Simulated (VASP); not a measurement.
# Al32Cu (a cell with a defect) in VASP: single point with PBE+D3(BJ)

Aim: the single point of Al32Cu (a cell with a defect) with PBE+D3(BJ).

Program: VASP 6.6.1. These are calculated values, not measurements. Logs are shortened: lines on timing, memory, paths and dates and some standing lists are left out, and cuts for length are marked.

## (1) The cell of the first run

The cell holds a defect, 33 atoms: a = 8.100 Å, b = 8.100 Å, c = 8.100 Å, α = 90.00°, β = 90.00°, γ = 90.00°.

## (2) Single point, PBE+D3(BJ)

Contents of INCAR:

```
PREC = Accurate
ENCUT = 520
EDIFF = 1E-6
ISMEAR = 0
SIGMA = 0.15
LREAL = Auto
LASPH = True
NELM = 100
ALGO = Normal
ISIF = 2
LWAVE = False
LCHARG = False
GGA = PE
IVDW = 12
NBANDS = 76
```

Contents of KPOINTS:

```
regular mesh
0
Gamma
  3 3 3
```

Contents of POSCAR:

```
Al32Cu
1.0
    8.1000000000      0.0000000000      0.0000000000
    0.0000000000      8.1000000000      0.0000000000
    0.0000000000      0.0000000000      8.1000000000
Al Cu
32 1
Direct
    0.5029981481     -0.0108250617      0.0313948148
    0.7514040741      0.2471230864      0.0009562963
    0.7591501235     -0.0006472840      0.2498075309
    0.0055722222      0.0054014815      0.0057533333
    0.2563308642      0.2474503704      0.0012204938
    0.4935677778      0.5026897531      0.0006158025
    0.7447061728      0.7447054321      0.0053733333
    0.2458892593      0.0152337037      0.2497283951
    0.5045818519      0.2573067901      0.2499591358
    0.7520654321      0.4954982716      0.2497897531
    0.5030253086     -0.0109733333      0.4679486420
    0.7515125926      0.2471588889      0.4987137037
    0.7985943210      0.0110482716      0.7497645679
   -0.0017609877      0.5025956790      0.0012019753
    0.2470507407      0.7608419753      0.0299997531
   -0.0022292593      0.2546545679      0.2497929630
    0.2453549383      0.4931911111      0.2499040741
    0.5038634568      0.7342227160      0.2497930864
    0.0055583951      0.0054609877      0.4937920988
    0.2564514815      0.2475654321      0.4986197531
    0.4934639506      0.5027188889      0.4993534568
    0.7447424691      0.7447133333      0.4942385185
    0.2287509877     -0.0287655556      0.7497681481
    0.5211338272      0.1388848148      0.7494619753
    0.7272524691      0.4791038272      0.7498754321
   -0.0085646914      0.7504656790      0.2497156790
   -0.0018634568      0.5026230864      0.4983161728
    0.2470269136      0.7610623457      0.4692043210
    0.0232088889      0.2713220988      0.7498523457
    0.2298074074      0.6081025926      0.7493053086
    0.5207818519      0.7796438272      0.7498244444
   -0.0467393827      0.7386828395      0.7499372840
    0.3756322222      0.3735239506      0.7502570370
```

Potentials or basis: VASP PAW PBE potentials, release 64 (Al, Cu).

Command:

```console
$ cat potpaw_PBE.64/Al/POTCAR potpaw_PBE.64/Cu/POTCAR > POTCAR
$ mpirun -np 1 vasp_std > vasp.out
```

OUTCAR:

```text
PREC = Accurate
   ENCUT = 520
   EDIFF = 1E-6
   ISMEAR = 0
   LREAL = Auto
   LASPH = True
   NELM = 100
   ISIF = 2
   GGA = PE
   IVDW = 12
 IVDW          = 12

 ion  position               nearest neighbor table
   1  0.503  0.989  0.031-  24 2.59  18 2.72   3 2.73   8 2.74  15 2.78   7 2.79   9 2.80  31 2.85
                             5 2.90   2 2.91  23 3.19  13 3.31
   2  0.751  0.247  0.001-  25 2.78  13 2.82  16 2.84   9 2.84   4 2.84   3 2.85  10 2.85  14 2.88
                            24 2.90   1 2.91   6 2.94  29 3.00
   3  0.759  0.999  0.250-  11 2.73   1 2.73  26 2.76  19 2.81   4 2.81  16 2.83   2 2.85  12 2.85
                            22 2.86   7 2.86   9 2.94  18 2.98
   4  0.006  0.005  0.006-  13 2.67  23 2.76   8 2.78  15 2.79   3 2.81   5 2.82  16 2.83   2 2.84
                            26 2.86   7 2.99  29 2.99  32 3.02
   5  0.256  0.247  0.001-  33 2.47   8 2.76  29 2.78   6 2.82   4 2.82  17 2.83   9 2.85   1 2.90
                            16 2.91  14 2.94  23 3.03  24 3.09
   6  0.494  0.503  0.001-  33 2.47  18 2.76  25 2.78   5 2.82   7 2.83   9 2.84  17 2.85  15 2.90
                            10 2.91   2 2.94  31 3.03  30 3.07
   7  0.745  0.745  0.005-  32 2.67  31 2.77  18 2.78   1 2.79  26 2.81   6 2.83  10 2.83  14 2.84
                             3 2.86   4 2.99  25 2.99  13 3.02
   8  0.246  0.015  0.250-  28 2.72  15 2.72  11 2.74   1 2.74   5 2.76  20 2.76   4 2.78  19 2.78
                            16 2.79   9 2.87  26 2.97  18 3.09
   9  0.505  0.257  0.250-  10 2.78  11 2.80   1 2.80   6 2.84  21 2.84  17 2.84  12 2.84   2 2.84
[... 34 lines left out ...]
                             4 2.86  19 2.86  17 2.93   8 2.97
  27  0.998  0.503  0.498-  29 2.78  32 2.82  10 2.83  22 2.84  17 2.84  16 2.84  26 2.84  12 2.88
                            30 2.90  28 2.92  20 2.94  25 3.00
  28  0.247  0.761  0.469-  30 2.59   8 2.72  26 2.73  18 2.74  11 2.78  19 2.79  17 2.80  23 2.84
                            21 2.90  27 2.92  31 3.18  32 3.30
  29  0.023  0.271  0.750-  14 2.77  27 2.78  20 2.78   5 2.78  13 2.78  25 2.93  23 2.95  33 2.97
                             4 2.99  19 2.99  12 3.00   2 3.00  30 3.20
  30  0.230  0.608  0.749-  33 2.24  32 2.48  28 2.59  15 2.59  31 2.74  27 2.90  14 2.90  23 2.94
                            21 3.06   6 3.07  29 3.20
  31  0.521  0.780  0.750-  30 2.74   7 2.77  22 2.77  23 2.83   1 2.85  11 2.85  24 2.91  13 2.93
                            25 2.95  21 3.03   6 3.03  15 3.18  28 3.18
  32  0.953  0.739  0.750-  30 2.48  13 2.54   7 2.67  22 2.67  25 2.79  14 2.82  27 2.82  23 2.92
                             4 3.02  19 3.03  15 3.29  28 3.30
  33  0.376  0.374  0.750-  24 2.24  30 2.24   5 2.47   6 2.47  20 2.48  21 2.48  29 2.97  25 2.97

  LATTYP: Found a simple cubic cell.
 ALAT       =     8.1000000000

  Lattice vectors:

 A1 = (   8.1000000000,   0.0000000000,   0.0000000000)
 A2 = (   0.0000000000,   8.1000000000,   0.0000000000)
 A3 = (   0.0000000000,   0.0000000000,   8.1000000000)

Analysis of symmetry for initial positions (statically):
=====================================================================
 Subroutine PRICEL returns:
[... 190 lines left out ...]
   EFERMI_NEDOS =   21; number of points for ismear=-14 and -15
   IALGO  =     38    algorithm
   IMIX   =      4    mixing-type and parameters
     AMIX     =   0.40;   BMIX     =  1.00
     AMIX_MAG =   1.60;   BMIX_MAG =  1.00
  volume/ion in A,a.u.               =      16.10       108.68
  Fermi-wavevector in a.u.,A,eV,Ry     =   0.959513  1.813218 12.526422  0.920666
  Thomas-Fermi vector in A             =   2.088716
   LORBIT       =      0    0 simple, 1 ext, 2 COOP (PROOUT), +10 PAW based schemes
   GGA     = PE    functional components
   LHFCALC =     F    Hartree Fock is set to
   AEXX    =    0.0000 exact exchange contribution
   IVDW    =    12    specifies the selected vdW correction
   LEPSILON=     F    determine dielectric tensor
   LRPA    =     F    only Hartree local field effects (RPA)
 non-spin polarized calculation
 Gauss-broadening in eV      SIGMA  =   0.15
  energy-cutoff  :      520.00
  volume of cell :      531.44
 maximum number of plane-waves:     14358
   NGX = 31   NGY = 31   NGZ = 31

 number of electron     106.9999991 magnetization

 Free energy of the ion-electron system (eV)
  ---------------------------------------------------
  ext. energy  EPLUGINS =         0.00000000
  ---------------------------------------------------
  free energy    TOTEN  =      -122.29472049 eV

  energy without entropy =     -122.19328834  energy(sigma->0) =     -122.24400442

 E-fermi :   8.0814     XC(G=0): -10.2974

 val. band max:        8.0558078549   @ k =   0.0000   0.0000   0.0000
 cond. band min:       8.0943453770   @ k =   0.0000   0.3333   0.0000
 fundamental gap:      0.0385375221
 Fermi energy:         8.0814244013

 k-point     1 :       0.0000    0.0000    0.0000
  band No.  band energies     occupation
      1      -3.0790      2.00000
      2      -0.9742      2.00000
      3      -0.8827      2.00000
      4      -0.8630      2.00000
      5      -0.8261      2.00000
      6      -0.7442      2.00000
[... 941 lines left out ...]
     64       9.8381      0.00000
     65       9.9115      0.00000
 [bands above 65 left out]

------------------------ aborting loop because EDIFF is reached ----------------------------------------

 Edisp (eV)  -11.46031

 E8    (eV) :    -5.1214

  FORCE on cell =-STRESS in cart. coord.  units (eV):
  Direction    XX          YY          ZZ          XY          YZ          ZX
  --------------------------------------------------------------------------------------
  -------------------------------------------------------------------------------------
  Total       0.78426     0.57973     2.29389    -5.25176    -0.01147    -0.00725
  in kB       2.36437     1.74775     6.91558   -15.83290    -0.03459    -0.02187
  external pressure =        3.68 kB  Pullay stress =        0.00 kB

 VOLUME and BASIS-vectors are now :
 -----------------------------------------------------------------------------
  energy-cutoff  :      520.00
  volume of cell :      531.44
      direct lattice vectors                 reciprocal lattice vectors
     8.100000000  0.000000000  0.000000000     0.123456790  0.000000000  0.000000000
     0.000000000  8.100000000  0.000000000     0.000000000  0.123456790  0.000000000
     0.000000000  0.000000000  8.100000000     0.000000000  0.000000000  0.123456790

 POSITION                                       TOTAL-FORCE (eV/Angst)
 -----------------------------------------------------------------------------------
      4.07428      8.01232      0.25430         0.002654     -0.000008     -0.003201
      6.08637      2.00170      0.00775         0.001884     -0.002285      0.004789
      6.14912      8.09476      2.02344        -0.002584      0.004276     -0.002285
      0.04513      0.04375      0.04660        -0.006065     -0.001302     -0.005381
      2.07628      2.00435      0.00989        -0.004786     -0.001864      0.008300
      3.99790      4.07179      0.00499         0.006046      0.002901      0.009407
[... 25 lines left out ...]
      7.72141      5.98333      6.07449         0.005520      0.001717     -0.002920
      3.04262      3.02554      6.07708        -0.000098      0.006921     -0.007698
 -----------------------------------------------------------------------------------
    total drift:                                0.003959     -0.009915      0.006174

  FREE ENERGIE OF THE ION-ELECTRON SYSTEM (eV)
  ---------------------------------------------------
  free  energy   TOTEN  =      -133.7550345662 eV

  energy  without entropy=     -133.6536024180  energy(sigma->0) =     -133.70431849
```

OSZICAR:

```text
N       E                     dE             d eps       ncg     rms          rms(c)
DAV:   1     0.313680003579E+03    0.31368E+03   -0.36620E+04  2128   0.116E+03
DAV:   2    -0.850516035143E+02   -0.39873E+03   -0.36721E+03  2196   0.204E+02
DAV:   3    -0.123676382580E+03   -0.38625E+02   -0.35198E+02  2776   0.620E+01
DAV:   4    -0.125729897419E+03   -0.20535E+01   -0.20080E+01  2912   0.133E+01
DAV:   5    -0.125805461617E+03   -0.75564E-01   -0.75375E-01  2856   0.249E+00    0.199E+01
DAV:   6    -0.131273349126E+03   -0.54679E+01   -0.15112E+02  2924   0.201E+02    0.181E+01
DAV:   7    -0.123091063972E+03    0.81823E+01   -0.54552E+01  2912   0.349E+01    0.582E+00
DAV:   8    -0.122501210985E+03    0.58985E+00   -0.95808E+00  3216   0.550E+01    0.382E+00
DAV:   9    -0.122382901636E+03    0.11831E+00   -0.16875E+00  3128   0.128E+01    0.234E+00
DAV:  10    -0.122296462636E+03    0.86439E-01   -0.32908E-01  3296   0.947E+00    0.546E-01
DAV:  11    -0.122296037357E+03    0.42528E-03   -0.51598E-02  3320   0.133E+00    0.241E-01
DAV:  12    -0.122294754886E+03    0.12825E-02   -0.88089E-03  3312   0.192E+00    0.122E-01
DAV:  13    -0.122294723437E+03    0.31448E-04   -0.20241E-03  3260   0.657E-01    0.655E-02
DAV:  14    -0.122294754632E+03   -0.31194E-04   -0.20457E-04  3288   0.300E-01    0.535E-02
DAV:  15    -0.122294718863E+03    0.35769E-04   -0.13383E-04  2960   0.269E-01    0.139E-02
DAV:  16    -0.122294720822E+03   -0.19597E-05   -0.19844E-05  2688   0.334E-02    0.115E-02
DAV:  17    -0.122294720493E+03    0.32924E-06   -0.60558E-07  1512   0.130E-02
   1 F= -.13375503E+03 E0= -.13370432E+03  d E =-.101432E+00
```

Run time: 9 min. Hardware: 1 thread of AMD EPYC 9R45 (Zen 5), shared host; peak memory 0.65 GiB.

Results:

```
Free energy                : -133.7550 eV
Pressure                   : 0.4 GPa
Largest force              : 0.018 eV/Å
Band gap on the k mesh     : zero (an odd number of electrons rules out a gap without spin polarisation)
Dispersion energy per atom : -0.347 eV
```

Forces on the atoms (eV/Å):
```
Al   0.003  0.000 -0.003
Al   0.002 -0.002  0.005
Al  -0.003  0.004 -0.002
Al  -0.006 -0.001 -0.005
Al  -0.005 -0.002  0.008
Al   0.006  0.003  0.009
Al   0.003  0.000  0.000
Al  -0.003  0.002  0.000
Al   0.007 -0.005 -0.002
Al   0.002 -0.002  0.001
Al   0.001  0.001  0.005
Al   0.002  0.001 -0.007
Al  -0.010 -0.009  0.003
Al   0.001  0.004  0.003
Al   0.000 -0.006  0.002
Al  -0.004  0.001  0.000
Al  -0.006  0.005 -0.002
Al   0.004 -0.005 -0.002
Al  -0.003 -0.001  0.004
Al  -0.006 -0.005 -0.004
Al   0.007  0.003 -0.010
Al   0.005 -0.001  0.003
Al   0.001 -0.002 -0.001
Al   0.014  0.003  0.005
Al   0.005  0.005  0.000
Al  -0.002 -0.002 -0.001
Al   0.001  0.004  0.000
Al   0.000 -0.004 -0.002
Al  -0.005 -0.002 -0.001
Al  -0.014  0.010  0.007
Al  -0.002 -0.007 -0.001
Al   0.006  0.002 -0.003
Cu   0.000  0.007 -0.008
```

The gap in the log of VASP goes by the Fermi energy; the results here count the filled bands.